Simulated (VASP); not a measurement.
Runs of VASP 6.6.1 on Hg. The structure is that of space group P6_3/mmc (No. 194), or close to it. The cells are those of the table. 

```csv
cell,gap on the mesh (eV),pressure (GPa)
"a = 3.383, b = 3.383, c = 10.304 Å, angles 90.0, 90.0, 120.0°, 4 atoms",none,0.2
"a = 3.284, b = 3.284, c = 10.938 Å, angles 90.0, 90.0, 120.0°, 4 atoms",none,0.1
"a = 3.058, b = 3.058, c = 12.612 Å, angles 90.0, 90.0, 120.0°, 4 atoms",none,0.4
"a = 3.141, b = 3.141, c = 11.957 Å, angles 90.0, 90.0, 120.0°, 4 atoms",none,(a)
```

Alike in all rows: task single point; level PBE+D3(BJ); potentials or basis VASP PAW PBE potentials, release 64 (Hg); no spin polarisation; k mesh 18 × 18 × 6; cutoff (eV) 520; smearing gaussian 0.15 eV.

Task: Fill in the values left out.

Result: (a) 0.0.

Caveats: spin-orbit coupling is left out, which moves the levels of the heavy elements.

A k mesh can miss the band edges, and the runs leave out spin-orbit coupling on Hg.

A gap of «none» marks levels without a gap at the run's occupations.

Time and hardware: 4 timed runs behind this (PBE+D3(BJ) single point; inputs of 4 atoms) took 5.5 to 8.1 min of wall time each, on one MPI rank of Intel Xeon 6975P-C (Granite Rapids). Launch command: `mpirun -np 1 vasp_std > vasp.out`. The hosts were shared with other jobs, which can slow a run.
